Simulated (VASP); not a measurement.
## PbS: single point with HSE06

PbS:

```xyz
4
Lattice="4.1235 0.0000 0.0000 -2.0617 3.5710 0.0000 0.0000 0.0000 7.3337" Properties=species:S:1:pos:R:3 pbc="T T T"
Pb    0.0000    0.0000    0.0000
Pb    0.0000    0.0000    3.6669
S     0.0000    2.3807    1.8334
S     2.0617    1.1903    5.5003
```

* Program: VASP 6.6.1
* Task: single point
* Functional: HSE06
* Potentials or basis: VASP PAW PBE potentials, release 64 (Pb_d, S)
* Cutoff: 520 eV
* k mesh: 6 × 6 × 2
* Occupations: methfessel-paxton, width 0.5 eV
* Spin: no spin polarisation
* Dipole correction: no
* Grid for exact exchange (PRECFOCK): Normal
* Further INCAR settings: ALGO = Normal; EDIFF = 1e-07; NBANDS = 28
* Share of exact exchange: 0.25
* Screening parameter: 0.2079 1/Å

```json
{
 "Pressure": "-0.2 GPa",
 "Band gap on the k mesh": "0.32 eV"
}
```

Stress tensor (GPa, compression positive):
```
-0.07  0.00  0.00
 0.00 -0.07  0.00
 0.00  0.00 -0.49
```

Levels at points of the mesh, in eV from the valence-band top:
| k point | band 18 | band 19 | band 20 | band 21 | band 22 | band 23 |
| --- | --- | --- | --- | --- | --- | --- |
| (0.00, 0.00, 0.00) | -2.26 | -2.26 | 0.00 | 0.32 | 3.54 | 3.54 |
| (0.50, 0.00, 0.00) | -2.42 | -2.24 | -1.36 | 0.36 | 2.11 | 2.83 |
| (0.00, 0.00, 0.50) | -2.48 | -1.99 | -1.99 | 2.84 | 2.84 | 3.60 |
| (0.50, 0.00, 0.50) | -3.38 | -3.31 | -3.31 | 2.86 | 2.86 | 3.08 |

It took 71 min on 2 MPI ranks on Intel(R) Xeon(R) Platinum 8259CL CPU @ 2.50GHz (Skylake/Cascade Lake) (shared host), peak memory 0.38 GiB a rank.

Caveat: the k points lie up to 0.43 Å⁻¹ apart; the PAW data sets were made with another functional, which shifts forces and pressure a little; spin-orbit coupling is left out, which moves the levels of the heavy elements. A k mesh can miss the band edges.
